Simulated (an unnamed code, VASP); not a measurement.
# WS2 in VASP and in the unnamed code

Contents of INCAR:

```
SYSTEM = WS2
  PREC = Accurate
  ENCUT = 520
  EDIFF = 1E-6
  ISMEAR = 0
  SIGMA = 0.05
  LREAL = .FALSE.
  LASPH = .TRUE.
  NELM = 60
  ALGO = Normal
  ISIF = 2
  LWAVE = .FALSE.
  LCHARG = .TRUE.
  GGA = PE
  IVDW = 12
  LELF = .TRUE.
  LVHAR = .TRUE.
  NBANDS = 20
```

Contents of KPOINTS:

```
regular mesh
0
G
  12 12 12
  0 0 0
```

File POSCAR:

```
WS2
1.0
    1.5312500000      0.8840675997      5.4597666667
   -1.5312500000      0.8840675997      5.4597666667
    0.0000000000     -1.7681351994      5.4597666667
W S
1 2
Direct
    0.9993440419      0.9993440419      0.9993440419
    0.7527816504      0.7527816504      0.7527816504
    0.5791743077      0.5791743077      0.5791743077
```

Input for the unnamed code:

```yaml
crystal:
  lattice:
    - [1.53125, 0.8840675997, 5.4597666667]
    - [-1.53125, 0.8840675997, 5.4597666667]
    - [0.0, -1.7681351994, 5.4597666667]
  atoms:
    - { symbol: W, position: [0.9993440419, 0.9993440419, 0.9993440419] }
    - { symbol: S, position: [0.7527816504, 0.7527816504, 0.7527816504] }
    - { symbol: S, position: [0.5791743077, 0.5791743077, 0.5791743077] }
basis:
  ecutwfc: 420
kpoints:
  mp_grid: { grid: [12, 12, 12] }
hamiltonian:
  xc: pbe
  pseudopotentials: { kind: paw, paw: { folder: soft_1 } }
  dispersion: d3bj
scf:
  occupations: { method: gaussian, width: 0.05 }
output:
  forces: true
  stress: true
  eigenvalues: true
```

Alike in both runs: task single point; functional PBE; dispersion D3(BJ); k mesh 12 × 12 × 12; occupations gaussian, width 0.05 eV; no spin polarisation.

```csv
,VASP,unnamed code
version,VASP 6.6.1,unnamed code
potentials or method,"VASP PAW PBE potentials, release 64 (W_sv, S)","scalar-relativistic, plane waves, PAW"
plane-wave cutoff (eV),520,420
valence electrons in the cell,26,26
```

|  | VASP | unnamed code | unnamed code less VASP |
| --- | --- | --- | --- |
| gap on the k mesh at the Fermi level (eV) | none | none | - |
| rms of the force components (eV/Å) | 2.134 | 2.138 | +0.0045 |

Atom by atom the forces differ by 0.004 eV/Å (rms over components). A gap of «none» marks a metal or a gap that the smearing closes.

Spin-orbit coupling is off throughout.

Run times:

|  | VASP | unnamed code |
| --- | --- | --- |
| wall time | not given | 19 s |
| run on | 1 core | 1 thread |
| processor | Intel Xeon 6975P-C (Granite Rapids) | Arm Neoverse V1 |
| launch command | `mpirun -np 1 vasp_std > vasp.out` | `dft run input.yaml --threads 1 --pin off --max-ram 2048MiB --backend cpu --events-out ev --progress --plain --runs-dir out` |

Each run was timed once on a shared host, so it is rough. A time includes anything else that the run computed. The unnamed code was a development build. These times show the scale of the cost.
